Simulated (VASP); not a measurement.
# NaH20BrO10 in VASP: notebook, part 2 of 2

VASP 6.6.1. Earlier steps stand in the parts before.

## Step 4: Single point, r2SCAN+D3(BJ)

Contents of POSCAR:

```
NaH20BrO10
1.0
    7.2329760000      0.0000000000      0.0000000000
    0.0000000000      7.2329760000      0.0000000000
    0.0000000000      0.0000000000      7.2329760000
O H Na Br
10 20 1 1
Direct
    0.0105765594      1.0905607872      0.9434290947
   -0.0001106045      0.0398314608      0.4397774858
    0.3014112034      0.3428879067      0.2173794023
    0.6932139689      0.2534917854      0.4552482961
   -0.0056270061      0.6076890066      0.3504228412
    0.7001820551      0.4409111823      0.0432048993
    0.5670280117      0.8863571509      0.8498576520
    0.4687143992      0.5284685031      0.6187218097
    0.4177118796      0.2040377294      0.8691304935
    0.9016344033      0.6925918184      0.8164136035
    0.1350481462      1.1059624697      0.8959382694
   -0.0144891950      0.9554020365      0.9527475274
   -0.0407992505      0.1097473571      0.5466767759
    0.1138950274     -0.0131204638      0.4995592409
    0.3404684324      0.4597277801      0.1772852558
    0.3151123410      0.2550679001      0.1185404182
    0.6347179916      0.3593126813      0.5151130047
    0.5947621007      0.1871567112      0.3970841325
    0.0969863580      0.6792639710      0.2961021853
   -0.1171855126      0.6750333473      0.3377447955
    0.6284135327      0.5178366415      0.1265177708
    0.6070253793      0.3727096564     -0.0226601056
    0.5350909501      0.8222341675      0.9695455923
    0.6920802724      0.8636417430      0.8253172691
    0.5102325792      0.6248603618      0.6965459307
    0.3983422591      0.5765676535      0.5162743524
    0.4323393303      0.2985907875      0.7754207950
    0.4905449707      0.0842530101      0.8349813410
    0.9194970369      0.6549171461      0.6893428099
    0.8326448201      0.6004167579      0.8751999177
    0.9322165593      0.3011485176      0.2421409942
    0.4421416579      0.7635722834      0.2468140362
```

Contents of INCAR.step1:

```
ALGO = Normal
EDIFF = 1E-4
ENCUT = 520
GGA = PE
ISMEAR = -1
LASPH = True
LCHARG = False
LREAL = Auto
LWAVE = True
NBANDS = 69
NELM = 80
PREC = Accurate
SIGMA = 0.02
```

Contents of INCAR.step2:

```
ALGO = Normal
EDIFF = 1E-6
ENCUT = 520
ISIF = 2
ISMEAR = -1
ISTART = 1
IVDW = 12
LASPH = True
LCHARG = True
LELF = True
LMIXTAU = True
LREAL = Auto
LVHAR = True
LWAVE = False
METAGGA = R2SCAN
NBANDS = 69
NELM = 80
PREC = Accurate
SIGMA = 0.02
VDW_A1 = 0.49484001
VDW_A2 = 5.73083694
VDW_S6 = 1.0
VDW_S8 = 0.78981345
```

Contents of KPOINTS:

```
k-points
0
Gamma
  1 1 1
```

Potentials or basis: VASP PAW PBE potentials, release 64 (O, H, Na_pv, Br).

Command:

```
$ cat potpaw_PBE.64/O/POTCAR potpaw_PBE.64/H/POTCAR potpaw_PBE.64/Na_pv/POTCAR potpaw_PBE.64/Br/POTCAR > POTCAR
$ cp INCAR.step1 INCAR
$ mpirun -np 1 vasp_gam > vasp.out
$ cp INCAR.step2 INCAR
$ mpirun -np 1 vasp_gam > vasp.out
```

OUTCAR:

```text
EDIFF = 1E-6
   ENCUT = 520
   ISIF = 2
   ISMEAR = -1
   ISTART = 1
   IVDW = 12
   LASPH = True
   LREAL = Auto
   METAGGA = R2SCAN
   NELM = 80
   PREC = Accurate
 IVDW          = 12

 ion  position               nearest neighbor table
   1  0.011  0.091  0.943-  11 0.97  12 1.00
   2  1.000  0.040  0.440-  13 0.97  14 1.01
   3  0.301  0.343  0.217-  15 0.94  16 0.96
   4  0.693  0.253  0.455-  18 0.96  17 0.98  31 2.34
   5  0.994  0.608  0.350-  20 0.95  19 0.99
[... 326 lines left out ...]
  -------------------------------------------------------------------------------------
  Total      -0.34398     0.06172    -1.11344    -0.35896    -0.13527    -1.03408
  in kB      -1.45642     0.26132    -4.71438    -1.51987    -0.57273    -4.37840
  external pressure =       -1.97 kB  Pullay stress =        0.00 kB

 VOLUME and BASIS-vectors are now :
 -----------------------------------------------------------------------------
  energy-cutoff  :      520.00
  volume of cell :      378.40
      direct lattice vectors                 reciprocal lattice vectors
     7.232976000  0.000000000  0.000000000     0.138255678  0.000000000  0.000000000
     0.000000000  7.232976000  0.000000000     0.000000000  0.138255678  0.000000000
     0.000000000  0.000000000  7.232976000     0.000000000  0.000000000  0.138255678

 POSITION                                       TOTAL-FORCE (eV/Angst)
 -----------------------------------------------------------------------------------
      0.07650      0.65502      6.82380        -0.465732     -0.981207      0.235930
      7.23218      0.28810      3.18090         1.892092     -0.591998      1.617531
      2.18010      2.48010      1.57230        -1.123928     -1.692574      1.226862
      5.01400      1.83350      3.29280         0.497485      0.436649      0.337913
      7.19228      4.39540      2.53460         1.138618     -0.612369      0.032210
      5.06440      3.18910      0.31250         0.629758      0.400102      0.030698
[... 24 lines left out ...]
      6.74270      2.17820      1.75140         0.412467     -0.166472     -0.282621
      3.19800      5.52290      1.78520        -0.071647      0.179769     -0.006205
 -----------------------------------------------------------------------------------
    total drift:                                0.029310     -0.013776     -0.016351

  FREE ENERGIE OF THE ION-ELECTRON SYSTEM (eV)
  ---------------------------------------------------
  free  energy   TOTEN  =      -178.2543646244 eV

  energy  without entropy=     -178.2543646244  energy(sigma->0) =     -178.25436462
```

Run time: 2.8 min. Hardware: 1 thread of Intel Xeon Platinum 8559C (Emerald Rapids), shared host; peak memory 0.43 GiB.

Results:

| Item | Value |
| --- | --- |
| Free energy | -178.2544 eV |
| Pressure | -0.2 GPa |
| Largest force | 2.559 eV/Å |
| Band gap on the k mesh | 4.57 eV |
| Dispersion energy per atom | -0.020 eV |

Forces on the atoms (eV/Å):
```
O   -0.466 -0.981  0.236
O    1.892 -0.592  1.618
O   -1.124 -1.693  1.227
O    0.497  0.437  0.338
O    1.139 -0.612  0.032
O    0.630  0.400  0.031
O   -2.035 -0.473  0.684
O    0.039 -1.919  0.047
O    0.501 -0.791 -0.207
O    1.022  1.758 -1.121
H    0.148 -0.145  0.107
H    0.510  1.250 -0.308
H   -0.793  0.125 -0.217
H   -1.051  0.331 -1.363
H    0.459  1.443 -0.644
H    0.318  0.075 -0.519
H   -0.279 -0.002 -0.077
H   -0.495 -0.237 -0.214
H   -0.675 -0.268  0.312
H   -0.624  0.910 -0.199
H   -0.107  0.336  0.215
H   -0.411 -0.816 -0.274
H    0.209  0.764 -0.692
H    1.986 -0.456 -0.315
H    0.112  1.345  0.437
H    0.069  0.432 -0.174
H   -0.176 -0.073 -0.367
H   -0.721  1.190  0.509
H    0.140  0.006  0.054
H   -1.052 -1.755  1.133
Na   0.412 -0.166 -0.283
Br  -0.072  0.180 -0.006
```

Caveat: the k points lie up to 0.87 Å⁻¹ apart; the PAW data sets were made with another functional, which shifts forces and pressure a little.

## Step 5: Summary

| cell | gap on the mesh (eV) | pressure (GPa) | largest force (eV/Å) |
| --- | --- | --- | --- |
| as given, atomic positions A | 4.53 | 0.2 | 3.44 |
| as given, atomic positions B | 4.60 | 0.5 | 4.44 |
| as given, atomic positions C | 4.57 | -0.2 | 2.56 |

Alike in all rows: task single point; level r2SCAN+D3(BJ); potentials or basis VASP PAW PBE potentials, release 64 (O, H, Na_pv, Br); no spin polarisation; k mesh 1 × 1 × 1; cutoff (eV) 520; smearing fermi-dirac 0.02 eV.

Caveats: all runs use coarse meshes; the PAW data sets were made with another functional, which shifts forces and pressure a little.

Absolute energies hang on the potentials; compare differences alone.
